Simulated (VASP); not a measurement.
Input of a VASP 6.6.1 run:

INCAR

```
PREC = Accurate
ENCUT = 400
EDIFF = 1E-6
ISMEAR = 0
SIGMA = 0.05
LREAL = False
LASPH = True
NELM = 120
ALGO = Normal
ISIF = 2
LWAVE = False
LCHARG = False
LDIPOL = True
IDIPOL = 3
DIPOL = 0.5 0.5 0.399
GGA = PE
IVDW = 12
NBANDS = 35
GGA_COMPAT = False
NELMDL = -8
```

File KPOINTS:

```
regular mesh
0
Gamma
  9 9 1
```

Contents of POSCAR:

```
WS2
1.0
    3.1595943651      0.0000000000      0.0000000000
   -1.5797971825      2.7362889858      0.0000000000
    0.0000000000      0.0000000000     23.8037626951
W S
2 4
Direct
    0.0000000000      0.0000000000      0.2552512706
    0.8333333333      1.6666666667      0.5426798354
    0.3333333333      0.6666666667      0.3214567985
    0.3333333333      0.6666666667      0.1890457428
    0.5000000000      1.0000000000      0.6088853632
    0.5000000000      1.0000000000      0.4764743076
```

Potentials or basis: VASP PAW PBE potentials, release 64 (W_sv, S).

Command:

```sh
$ cat potpaw_PBE.64/W_sv/POTCAR potpaw_PBE.64/S/POTCAR > POTCAR
$ mpirun -np 1 vasp_std > vasp.out
```

(1) Estimate the band gap on the k mesh.

(2) Predict the largest force.

(3) What does it give for the dispersion energy per atom?

## Answers

(1) 1.82 eV (least direct gap 1.92 eV).

(2) 0.053 eV/Å.

(3) -0.346 eV.

Caveat: the cell differs from its parent crystal (layers slid over each other); spin-orbit coupling is left out, which moves the levels of the heavy elements.

Cost: the PBE+D3(BJ) single point behind this (6 atoms in its input) took 6.4 min on one MPI rank of Intel Xeon 8259CL. The host was shared, so the time is rough.
